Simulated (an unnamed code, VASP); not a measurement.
One calculation of Ca3Ta, two programs

Contents of INCAR:

```
PREC = Accurate ; ENCUT = 520
EDIFF = 1E-6 ; ISMEAR = 0
SIGMA = 0.1 ; LREAL = F
LASPH = T ; NELM = 60
ALGO = Fast ; ISIF = 2
LWAVE = F ; LCHARG = F
GGA = PE ; NBANDS = 51
```

KPOINTS

```
Automatic mesh
0
Gamma
  3 3 4
```

File POSCAR:

```
Ca3Ta
1.0
    6.6622328233      0.0000000000      0.0000000000
   -3.3311164116      5.7696628709      0.0000000000
    0.0000000000      0.0000000000      5.3474697720
Ca Ta
6 2
Direct
    0.8330000000      0.6660000000      0.2500000000
    0.1670000000      0.8330000000      0.7500000000
    0.3340000000      0.1670000000      0.2500000000
    0.1670000000      0.3340000000      0.7500000000
    0.8330000000      0.1670000000      0.2500000000
    0.6660000000      0.8330000000      0.7500000000
    0.3333333333      0.6666666667      0.2500000000
    0.6666666667      0.3333333333      0.7500000000
```

Input for the unnamed code:

```yaml
crystal:
  lattice:
    - [6.6622328233, 0.0, 0.0]
    - [-3.3311164116, 5.7696628709, 0.0]
    - [0.0, 0.0, 5.347469772]
  atoms:
    - { symbol: Ca, position: [0.833, 0.666, 0.25] }
    - { symbol: Ca, position: [0.167, 0.833, 0.75] }
    - { symbol: Ca, position: [0.334, 0.167, 0.25] }
    - { symbol: Ca, position: [0.167, 0.334, 0.75] }
    - { symbol: Ca, position: [0.833, 0.167, 0.25] }
    - { symbol: Ca, position: [0.666, 0.833, 0.75] }
    - { symbol: Ta, position: [0.3333333333, 0.6666666667, 0.25] }
    - { symbol: Ta, position: [0.6666666667, 0.3333333333, 0.75] }
basis:
  ecutwfc: 420
kpoints:
  mp_grid: { grid: [3, 3, 4] }
hamiltonian:
  xc: pbe
scf:
  occupations: { method: gaussian, width: 0.1 }
  lower_state_search: "off"
output:
  forces: true
  stress: true
  eigenvalues: true
```

Alike in both runs: task single point; functional PBE; k mesh 3 × 3 × 4; occupations gaussian, width 0.1 eV; no spin polarisation.

|  | VASP | unnamed code |
| --- | --- | --- |
| version | VASP 6.6.1 | unnamed code |
| potentials or method | VASP PAW PBE potentials, release 64 (Ca_sv, Ta_pv) | scalar-relativistic, plane waves, PAW |
| plane-wave cutoff (eV) | 520 | 420 |
| valence electrons in the cell | 82 | 86 |

```tsv
	VASP	unnamed code	unnamed code less VASP
gap on the k mesh at the Fermi level (eV)	none	none	-
pressure (GPa)	7.8	7.8	-0.05
traceless stress, the component that is largest in VASP (GPa)	-0.55	-0.56	-0.011
rms of the force components (eV/Å)	0.459	0.460	+0.0003
```

Atom by atom the forces differ by 0.000 eV/Å (rms over components). A gap of «none» marks a metal or a gap that the smearing closes. With one functional, cell and mesh, what is left measures potentials, basis and numerics. VASP's potentials hold 82 valence electrons a cell and the unnamed code's 86, so a difference there can come from the potentials and not from the codes.

The k mesh is coarse, so the values compare programs but aren't converged. Neither program's run includes spin-orbit coupling.

How long it took:

- unnamed code: 3.9 s of wall time on 1 thread of an Arm Neoverse V2, started by `dft run input.yaml --threads 1 --pin off --max-ram 2560MiB --backend cpu --events-out ev --progress --plain --runs-dir out`.

Each run was timed once on a host shared with other jobs, which can slow it. A time includes anything else that the run computed. The unnamed code was a development build.
